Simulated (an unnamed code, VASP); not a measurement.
One calculation of ScAl3, two programs

```
Al Sc
1.0
     4.03210    0.00000    0.00000
     0.00000    4.03210    0.00000
     0.00000    0.00000    4.03210
Al Sc
3 1
Direct
  0.00000 0.50000 0.50000
  0.50000 0.00000 0.50000
  0.50000 0.50000 0.00000
  0.00000 0.00000 0.00000
```

Alike in both runs: functional LDA; k mesh 12 × 12 × 12; occupations gaussian, width 0.1 eV; no spin polarisation.

The unnamed code relaxed the structure, and its values are those at the end. VASP's run is a single point on that final structure, the one shown.

|  | VASP | unnamed code |
| --- | --- | --- |
| version | VASP 6.6.1 | unnamed code |
| potentials or method | VASP PAW LDA potentials, release 64 (Al, Sc_sv) | scalar-relativistic, plane waves, PAW |
| plane-wave cutoff (eV) | 520 | 420 |
| valence electrons in the cell | 20 | 20 |

```tsv
	VASP	unnamed code	unnamed code less VASP
gap on the k mesh at the Fermi level (eV)	none	none	-
pressure (GPa)	0.1	0.0	-0.16
```

LDA's correlation is that of Perdew and Zunger in VASP and of Perdew and Wang (1992) in the unnamed code. A gap of «none» marks a metal or a gap that the smearing closes.

Time and hardware:

|  | unnamed code | VASP |
| --- | --- | --- |
| wall time | 5.1 s | not given |
| run on | 8 threads | 1 core |
| processor | Intel Xeon Platinum 8259CL (Skylake/Cascade Lake) | AMD EPYC 7R13 (Zen 3) |
| launch command | `dft run input.yaml --threads 8 --pin off --max-ram 16384MiB --backend cpu --events-out ev --progress --plain --runs-dir out` | `mpirun -np 1 vasp_std > vasp.out` |

Each time is that of a single run on a host shared with other jobs, which can slow it. The unnamed code's time covers its whole relaxation, of 5 steps. The unnamed code was a development build. These times show the scale of the cost.
